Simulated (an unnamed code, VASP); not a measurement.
BePt3 in VASP and in the unnamed code

```xyz
4
Lattice="3.6696 0.0000 0.0000 0.0000 3.6696 0.0000 0.0000 0.0000 3.6696" Properties=species:S:1:pos:R:3 pbc="T T T"
Be    0.0000    0.0000    0.0000
Pt    0.0000    1.8348    1.8348
Pt    1.8348    0.0000    1.8348
Pt    1.8348    1.8348    0.0000
```

Alike in both runs: task single point; functional r2SCAN; k mesh 7 × 7 × 7; occupations tetrahedron; no spin polarisation.

|  | VASP | unnamed code |
| --- | --- | --- |
| version | VASP 6.6.1 | unnamed code |
| potentials or method | VASP PAW PBE potentials, release 64 (Be, Pt) | PAW plane waves |
| plane-wave cutoff (eV) | 660 | 500 |
| valence electrons in the cell | 32 | 56 |

The unnamed code gave:

* pressure (GPa): 38.1

Task: What did VASP give for the same quantities?

Result: Pressure (GPa): 39.2.

VASP's potentials were made for PBE, not for r2SCAN. Both programs put the cell under a high pressure, so it lies far from rest at this level. The functional is the same, so the differences come from potentials, cutoffs and numerics. VASP's potentials hold 32 valence electrons a cell and the unnamed code's 56, so a difference there can come from the potentials and not from the codes. The unnamed code's warnings: band table not solved further, product built on unsolved table, tetrahedron derivatives may miss energy slope.

Spin-orbit coupling is off throughout.
